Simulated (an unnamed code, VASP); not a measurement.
## One calculation of Bi2Te3, two programs

```
Bi Te
1.0
     2.16342    1.24905    9.74362
    -2.16342    1.24905    9.74362
     0.00000   -2.49810    9.74362
Bi Te
2 3
Cartesian
  0.0000 0.0000 23.7355
  0.0000 0.0000 11.7508
  0.0000 0.0000 17.8601
  0.0000 0.0000 5.8462
  0.0000 0.0000 0.0000
```

Change from the starting cell: volume scaled by 0.94.

Alike in both runs: task single point; functional PBE; k mesh 8 × 8 × 8; occupations fermi-dirac, width 0.08 eV; no spin polarisation.

|  | VASP | unnamed code |
| --- | --- | --- |
| version | VASP 6.6.1 | unnamed code |
| potentials or method | VASP PAW PBE potentials, release 64 (Bi_d, Te), cutoff 520 eV | all-electron LAPW, scalar-relativistic |

|  | VASP | unnamed code | unnamed code less VASP |
| --- | --- | --- | --- |
| pressure (GPa) | 5.4 | 5.5 | +0.05 |
| traceless stress, the component that is largest in VASP (GPa) | -0.57 | -0.56 | +0.011 |
| rms of the force components (eV/Å) | 0.641 | 0.636 | -0.0047 |

Atom by atom the forces differ by 0.005 eV/Å (rms over components). The unnamed code ran all-electron here, and VASP with PAW potentials.

Spin-orbit coupling is off throughout.

How long it took:

- unnamed code: 228 s of wall time on 2 threads of an Intel Xeon Platinum 8259CL (Skylake/Cascade Lake), started by `dft run input.yaml --threads 2 --pin off --max-ram 6144MiB --backend cpu --events-out ev --progress --plain --runs-dir out`.

Each time is that of a single run on a host shared with other jobs, which can slow it. A time includes anything else that the run computed. The unnamed code was a development build. These times show the scale of the cost.
